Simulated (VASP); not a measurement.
C:

```xyz
4
Lattice="2.9819 0.0000 0.0000 0.0000 2.9819 0.0000 0.0000 0.0000 2.3021" Properties=species:S:1:pos:R:3 pbc="T T T"
C     1.0093    0.0000    1.7266
C     1.9726    0.0000    0.5755
C     0.0000    1.0093    0.0000
C     0.0000    1.9726    1.1511
```

The cell was generated, and may not be a known phase.

| Property | Result |
| --- | --- |
| Program | VASP 6.6.1 |
| Task | relaxation of cell and atoms |
| Functional | PBE |
| Potentials or basis | VASP PAW PBE potentials, release 64 (C) |
| Cutoff | 600 eV |
| k mesh | 6 × 6 × 8 |
| Occupations | gaussian, width 0.1 eV |
| Spin | no spin polarisation |

At the start: pressure 74.8 GPa; volume 5.12 Å³/atom.

**Question.** Where does the relaxation end?

**Answer.** Over 9 steps the energy falls by 234.0 meV/atom and the volume is 5.91 Å³/atom (+15.6 %); space group P4_122 (No. 91, to 0.1 Å) before and after.

Step by step:
```tsv
step	energy change (eV)	largest force (eV/Å)	pressure (GPa)	volume (Å³)
1	0.0000	2.6688	74.78	20.47
2	0.6020	2.1556	-45.09	28.33
3	-0.9096	0.6434	3.13	23.47
4	-0.9137	0.5362	5.98	23.30
5	-0.9140	0.4977	6.99	23.24
6	-0.9135	0.5470	-7.46	24.12
7	-0.9352	0.0411	-0.51	23.67
8	-0.9358	0.0126	0.66	23.65
9	-0.9361	0.0239	0.19	23.66
```

Final structure:
```
C
1.0
     3.10576    0.00000    0.00000
     0.00000    3.10576    0.00000
     0.00000    0.00000    2.45276
C
4
Direct
  0.35385 0.00000 0.75000
  0.64615 0.00000 0.25000
  0.00000 0.35385 0.00000
  0.00000 0.64615 0.50000
```

Caveat: the volume moved by over 15 % at a fixed basis, so the end points are rough.

Run time: the PBE cell relaxation behind this (4 atoms in its input) took 20 s (wall time) on one MPI rank of Intel Xeon 6975P-C (Granite Rapids). The command was `mpirun -np 1 vasp_std > vasp.out`. The host was shared with other jobs, which can slow a run.
